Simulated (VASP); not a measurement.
# VZn7Se8 (F-43m) in VASP: single point with PBEsol+U

Aim: the single point of VZn7Se8 with PBEsol+U.

All numbers are computed with VASP 6.6.1; they aren't measurements. Logs are shortened: lines on timing, memory, paths and dates and some standing lists are left out, and cuts for length are marked.

## Step 1: The cell of the first run

Symmetry: F-43m, No. 216, cubic system. The conventional cell has a = 11.335 Å, b = 11.335 Å, c = 11.335 Å, α = 90.00°, β = 90.00°, γ = 90.00°. V (site symmetry -43m) has 4 Se at 2.49 Å within 3.3 Å. Zn (site symmetry 2mm) has 4 Se at 2.45 Å within 3.2 Å. Zn (site symmetry -43m) has 4 Se at 2.45 Å within 3.2 Å. Within 3.2 Å of Se (site symmetry 3m) lie 3 Zn at 2.45 Å and 1 V at 2.49 Å. Within 3.2 Å of Se (site symmetry 3m) lie 4 Zn at 2.45 Å.

## Step 2: Single point, PBEsol+U, collinear spin, ferromagnetic start

File INCAR:

```
PREC = Accurate
ENCUT = 520
EDIFF = 1E-6
ISMEAR = 0
SIGMA = 0.05
LREAL = Auto
LASPH = True
NELM = 150
ALGO = Normal
ISIF = 2
LWAVE = False
LCHARG = False
ISPIN = 2
MAGMOM = 3 0 0 0 0 0 0 0 0 0 0 0 0 0 0 0
LORBIT = 11
LMAXMIX = 4
LDAU = True
LDAUTYPE = 2
LDAUL = 2 -1 -1
LDAUU = 3 0 0
LDAUJ = 0 0 0
LDAUPRINT = 1
GGA = PS
NBANDS = 90
```

File KPOINTS:

```
regular mesh
0
Gamma
  3 3 3
```

File POSCAR:

```
VZn7Se8
1.0
    0.0000000000      5.6676000000      5.6676000000
    5.6676000000      0.0000000000      5.6676000000
    5.6676000000      5.6676000000      0.0000000000
V Zn Se
1 7 8
Direct
    0.0000000000      0.0000000000      0.0000000000
   -0.0007284586     -0.0007284586      0.5007284586
   -0.0007284586      0.5007284586     -0.0007284586
   -0.0007284586      0.5007284586      0.5007284586
    0.5007284586     -0.0007284586     -0.0007284586
    0.5007284586     -0.0007284586      0.5007284586
    0.5007284586      0.5007284586     -0.0007284586
    0.5000000000      0.5000000000      0.5000000000
    0.1269952428      0.1269952428      0.1269952428
    0.1269952428      0.1269952428      0.6190142715
    0.1269952428      0.6190142715      0.1269952428
    0.1253580918      0.6248806361      0.6248806361
    0.6190142715      0.1269952428      0.1269952428
    0.6248806361      0.1253580918      0.6248806361
    0.6248806361      0.6248806361      0.1253580918
    0.6248806361      0.6248806361      0.6248806361
```

Potentials or basis: VASP PAW PBE potentials, release 64 (V_sv, Zn, Se).

On the command line:

```sh
> cat potpaw_PBE.64/V_sv/POTCAR potpaw_PBE.64/Zn/POTCAR potpaw_PBE.64/Se/POTCAR > POTCAR
> mpirun -np 1 vasp_std > vasp.out
```

OUTCAR:

```text
PREC = Accurate
   ENCUT = 520
   EDIFF = 1E-6
   ISMEAR = 0
   LREAL = Auto
   LASPH = True
   NELM = 150
   ISIF = 2
   ISPIN = 2
   LORBIT = 11
   GGA = PS

 ion  position               nearest neighbor table
   1  0.000  0.000  0.000-   9 2.49  10 2.49  11 2.49  13 2.49
   2  0.999  0.999  0.501-  10 2.45   9 2.45  12 2.45  14 2.45
   3  0.999  0.501  0.999-  11 2.45   9 2.45  12 2.45  15 2.45
   4  0.999  0.501  0.501-  10 2.45  11 2.45  16 2.45  12 2.45
   5  0.501  0.999  0.999-  13 2.45   9 2.45  14 2.45  15 2.45
   6  0.501  0.999  0.501-  10 2.45  13 2.45  16 2.45  14 2.45
[... 8 lines left out ...]
  15  0.625  0.625  0.125-   3 2.45   5 2.45   7 2.45   8 2.45
  16  0.625  0.625  0.625-   4 2.45   6 2.45   7 2.45   8 2.45

  LATTYP: Found a face centered cubic cell.
 ALAT       =    11.3352000000

  Lattice vectors:

 A1 = (   0.0000000000,   5.6676000000,   5.6676000000)
 A2 = (   5.6676000000,   0.0000000000,   5.6676000000)
 A3 = (   5.6676000000,   5.6676000000,   0.0000000000)

Analysis of symmetry for initial positions (statically):
=====================================================================
 Subroutine PRICEL returns:
 Original cell was already a primitive cell.

 Routine SETGRP: Setting up the symmetry group for a
 face centered cubic supercell.

 Subroutine GETGRP returns: Found 24 space group operations
 (whereof 24 operations were pure point group operations)
 out of a pool of 48 trial point group operations.

The static configuration has the point symmetry T_d .

Analysis of symmetry for dynamics (positions and initial velocities):
=====================================================================
 Subroutine PRICEL returns:
 Original cell was already a primitive cell.

 Routine SETGRP: Setting up the symmetry group for a
 face centered cubic supercell.

 Subroutine GETGRP returns: Found 24 space group operations
 (whereof 24 operations were pure point group operations)
 out of a pool of 48 trial point group operations.

The dynamic configuration has the point symmetry T_d .

Analysis of structural, dynamic, and magnetic symmetry:
=====================================================================
 Subroutine PRICEL returns:
 Original cell was already a primitive cell.

 Routine SETGRP: Setting up the symmetry group for a
 face centered cubic supercell.

 Subroutine GETGRP returns: Found 24 space group operations
 (whereof 24 operations were pure point group operations)
 out of a pool of 48 trial point group operations.

The overall configuration has the point symmetry T_d .

 Subroutine INISYM returns: Found 24 space group operations
 (whereof 24 operations are pure point group operations),
 and found     1 'primitive' translations

----------------------------------------------------------------------------------------

                                     Primitive cell

  volume of cell :     364.1058

  direct lattice vectors                    reciprocal lattice vectors
     0.000000000  5.667600000  5.667600000    -0.088220764  0.088220764  0.088220764
     5.667600000  0.000000000  5.667600000     0.088220764 -0.088220764  0.088220764
     5.667600000  5.667600000  0.000000000     0.088220764  0.088220764 -0.088220764

  length of vectors
     8.015196786  8.015196786  8.015196786     0.152802845  0.152802845  0.152802845

  position of ions in fractional coordinates (direct lattice)
     0.000000000  0.000000000  0.000000000
     0.999271541  0.999271541  0.500728459
     0.999271541  0.500728459  0.999271541
     0.999271541  0.500728459  0.500728459
     0.500728459  0.999271541  0.999271541
     0.500728459  0.999271541  0.500728459
[... 8 lines left out ...]
     0.624880636  0.624880636  0.125358092
     0.624880636  0.624880636  0.624880636

  ion indices of the primitive-cell ions
[... 96 lines left out ...]
   J (eV)           for each species LDAUJ =   0.0  0.0  0.0
   GGA     = PS    functional components
   LHFCALC =     F    Hartree Fock is set to
   AEXX    =    0.0000 exact exchange contribution
   IVDW    =     0    specifies the selected vdW correction
   LEPSILON=     F    determine dielectric tensor
   LRPA    =     F    only Hartree local field effects (RPA)
 spin polarized calculation
 Gauss-broadening in eV      SIGMA  =   0.05
  energy-cutoff  :      520.00
  volume of cell :      364.11
 maximum number of plane-waves:      9841
   NGX = 29   NGY = 29   NGZ = 29

atom =   1  type =  1  l = 2

 onsite density matrix

spin component  1

  0.3697 -0.0000  0.0000 -0.0000  0.0000
 -0.0000  0.3697 -0.0000 -0.0000  0.0000
  0.0000 -0.0000  0.8499  0.0000 -0.0000
 -0.0000 -0.0000  0.0000  0.3697 -0.0000
  0.0000  0.0000 -0.0000 -0.0000  0.8499

spin component  2

  0.0765  0.0000 -0.0000  0.0000 -0.0000
  0.0000  0.0765  0.0000  0.0000 -0.0000
 -0.0000  0.0000  0.0178 -0.0000  0.0000
  0.0000  0.0000 -0.0000  0.0765  0.0000
 -0.0000 -0.0000  0.0000  0.0000  0.0178

 occupancies and eigenvectors

  o =  0.0178  v =  0.0000  0.0000  0.0000  0.0000  0.0000  0.0000  0.0000  0.9994 -0.0000 -0.0354      0.0000  0.0000  0.0000  0.0000  0.0000  0.0000  0.0000  0.0000  0.0000  0.0000
  o =  0.0178  v =  0.0000  0.0000  0.0000  0.0000  0.0000  0.0000 -0.0000  0.0354  0.0000  0.9994      0.0000  0.0000  0.0000  0.0000  0.0000  0.0000  0.0000  0.0000  0.0000  0.0000
  o =  0.0765  v =  0.0000  0.0000  0.0000  0.0000  0.0000  0.0000  0.9995 -0.0000 -0.0307  0.0000      0.0000  0.0000  0.0000  0.0000  0.0000  0.0000  0.0000  0.0000  0.0000  0.0000
  o =  0.0765  v =  0.0000  0.0000  0.0000  0.0000  0.0000  1.0000  0.0000  0.0000  0.0000  0.0000      0.0000  0.0000  0.0000  0.0000  0.0000  0.0000  0.0000  0.0000  0.0000  0.0000
  o =  0.0765  v =  0.0000  0.0000  0.0000  0.0000  0.0000  0.0000 -0.0307 -0.0000 -0.9995  0.0000      0.0000  0.0000  0.0000  0.0000  0.0000  0.0000  0.0000  0.0000  0.0000  0.0000
  o =  0.3697  v =  1.0000  0.0000  0.0000  0.0000  0.0000  0.0000  0.0000  0.0000  0.0000  0.0000      0.0000  0.0000  0.0000  0.0000  0.0000  0.0000  0.0000  0.0000  0.0000  0.0000
  o =  0.3697  v =  0.0000 -0.2038 -0.0000  0.9790 -0.0000  0.0000  0.0000  0.0000  0.0000  0.0000      0.0000  0.0000  0.0000  0.0000  0.0000  0.0000  0.0000  0.0000  0.0000  0.0000
  o =  0.3697  v =  0.0000  0.9790  0.0000  0.2038 -0.0000  0.0000  0.0000  0.0000  0.0000  0.0000      0.0000  0.0000  0.0000  0.0000  0.0000  0.0000  0.0000  0.0000  0.0000  0.0000
  o =  0.8499  v =  0.0000  0.0000 -1.0000  0.0000 -0.0001  0.0000  0.0000  0.0000  0.0000  0.0000      0.0000  0.0000  0.0000  0.0000  0.0000  0.0000  0.0000  0.0000  0.0000  0.0000
  o =  0.8499  v =  0.0000  0.0000 -0.0001  0.0000  1.0000  0.0000  0.0000  0.0000  0.0000  0.0000      0.0000  0.0000  0.0000  0.0000  0.0000  0.0000  0.0000  0.0000  0.0000  0.0000

 number of electron     145.0000070 magnetization       2.9259394

 Free energy of the ion-electron system (eV)
  ---------------------------------------------------
  ext. energy  EPLUGINS =         0.00000000
  ---------------------------------------------------
  free energy    TOTEN  =       -58.74226617 eV

  energy without entropy =      -58.73972565  energy(sigma->0) =      -58.74099591

 E-fermi :   3.2759     XC(G=0):  -9.5626

 val. band max:        3.2258930282   @ k =  -0.3333   0.3333   0.0000
 cond. band min:       3.3990106141   @ k =  -0.3333   0.3333   0.0000
 fundamental gap:      0.1731175859
 Fermi energy:         3.2758908775

 spin component 1

 k-point     1 :       0.0000    0.0000    0.0000
  band No.  band energies     occupation
      1     -61.9793      1.00000
      2     -35.9828      1.00000
      3     -35.9828      1.00000
      4     -35.9828      1.00000
      5     -11.4979      1.00000
      6     -10.7135      1.00000
[... 337 lines left out ...]
     83       6.5514      0.00000
     84       6.6304      0.00000
 Fermi energy:         3.2758908775

 spin component 2

 k-point     1 :       0.0000    0.0000    0.0000
  band No.  band energies     occupation
      1     -59.4872      1.00000
      2     -33.5083      1.00000
      3     -33.5083      1.00000
      4     -33.5083      1.00000
      5     -11.4989      1.00000
      6     -10.7219      1.00000
[... 337 lines left out ...]
     83       6.7228      0.00000
     84       6.8143      0.00000
 [bands above 84 left out]

------------------------ aborting loop because EDIFF is reached ----------------------------------------

  FORCE on cell =-STRESS in cart. coord.  units (eV):
  Direction    XX          YY          ZZ          XY          YZ          ZX
  --------------------------------------------------------------------------------------
  -------------------------------------------------------------------------------------
  Total        0.5799154      0.5799154      0.5799154      0.0000000      0.0000000      0.0000000
  in kB        2.5518062      2.5518062      2.5518062      0.0000000      0.0000000      0.0000000
  external PRESSURE =       2.5518062 kB  Pullay stress =       0.0000000 kB

 VOLUME and BASIS-vectors are now :
 -----------------------------------------------------------------------------
  energy-cutoff  :      520.00
  volume of cell :      364.11
      direct lattice vectors                 reciprocal lattice vectors
     0.000000000  5.667600000  5.667600000    -0.088220764  0.088220764  0.088220764
     5.667600000  0.000000000  5.667600000     0.088220764 -0.088220764  0.088220764
     5.667600000  5.667600000  0.000000000     0.088220764  0.088220764 -0.088220764

 POSITION                                       TOTAL-FORCE (eV/Angst)
 -----------------------------------------------------------------------------------
      0.00000      0.00000      0.00000        -0.000000     -0.000000     -0.000000
      8.50140      8.50140     11.32694         0.000000      0.000000     -0.011296
      8.50140     11.32694      8.50140         0.000000     -0.011296      0.000000
      5.67586      8.50140      8.50140         0.011296      0.000000      0.000000
     11.32694      8.50140      8.50140        -0.011296      0.000000      0.000000
      8.50140      5.67586      8.50140         0.000000      0.011296      0.000000
[... 8 lines left out ...]
      4.25205      4.25205      7.08315        -0.000350     -0.000350      0.000350
      7.08315      7.08315      7.08315         0.000350      0.000350      0.000350
 -----------------------------------------------------------------------------------
    total drift:                                0.000001      0.000001      0.000001

  FREE ENERGIE OF THE ION-ELECTRON SYSTEM (eV)
  ---------------------------------------------------
  free  energy   TOTEN  =       -58.7422661706 eV

  energy  without entropy=      -58.7397256474  energy(sigma->0) =      -58.74099591

 total charge

# of ion       s       p       d       tot
------------------------------------------
    1        2.223   6.135   3.052  11.410
    2        0.545   0.453   9.783  10.781
    3        0.545   0.453   9.783  10.781
    4        0.545   0.453   9.783  10.781
    5        0.545   0.453   9.783  10.781
    6        0.545   0.453   9.783  10.781
[... 8 lines left out ...]
   15        1.440   2.410   0.031   3.881
   16        1.440   2.410   0.031   3.881
--------------------------------------------------
tot         17.550  28.663  71.798 118.012

 magnetization (x)

# of ion       s       p       d       tot
------------------------------------------
    1        0.031   0.024   2.531   2.586
    2        0.010   0.004  -0.001   0.013
    3        0.010   0.004  -0.001   0.013
    4        0.010   0.004  -0.001   0.013
    5        0.010   0.004  -0.001   0.013
    6        0.010   0.004  -0.001   0.013
[... 8 lines left out ...]
   15        0.001  -0.000   0.000   0.001
   16        0.001  -0.000   0.000   0.001
--------------------------------------------------
tot          0.089  -0.172   2.562   2.479
```

It took 13 min on 1 thread of Intel Xeon 8481C, shared host; peak memory 0.74 GiB.

Results:

```
Free energy                                           : -58.7423 eV
Pressure                                              : 0.3 GPa
Largest force                                         : 0.011 eV/Å
Net moment                                            : 2.93 μB per cell
Site moments                                          : V +2.59; Zn +0.01, -0.00 (each value once); Se -0.05, +0.00 (each value once) μB
Valence electrons inside the program's atomic spheres : V 11.41; Zn 10.78; Se 3.90, 3.88 (each value once)
```

Forces on the atoms (eV/Å):
```
V    0.000  0.000  0.000
Zn   0.000  0.000 -0.011
Zn   0.000 -0.011  0.000
Zn   0.011  0.000  0.000
Zn  -0.011  0.000  0.000
Zn   0.000  0.011  0.000
Zn   0.000  0.000  0.011
Zn   0.000  0.000  0.000
Se   0.000  0.000  0.000
Se   0.000  0.000  0.000
Se   0.000  0.000  0.000
Se   0.000  0.000  0.000
Se   0.000  0.000  0.000
Se   0.000  0.000  0.000
Se   0.000  0.000  0.000
Se   0.000  0.000  0.000
```

Levels at points of the mesh, in eV from the Fermi level:
Spin up:
```csv
k point,band 72,band 73,band 74,band 75,band 76,band 77
"(0.00, 0.00, 0.00)",-1.67,-1.67,-0.26,0.31,0.31,0.31
```
Spin down:
```tsv
k point	band 69	band 70	band 71	band 72	band 73	band 74
(0.00, 0.00, 0.00)	-1.71	-1.71	-1.71	-0.21	0.91	0.91
```

Eigenvalues of the final occupation matrices:
```tsv
site	spin	trace	eigenvalues
site 1 d	1	2.81	0.37 0.37 0.37 0.85 0.85
site 1 d	2	0.27	0.02 0.02 0.08 0.08 0.08
```

Caveat: the PAW data sets were made with another functional, which shifts forces and pressure a little. The state reached can hang on the start; a lower one may exist.
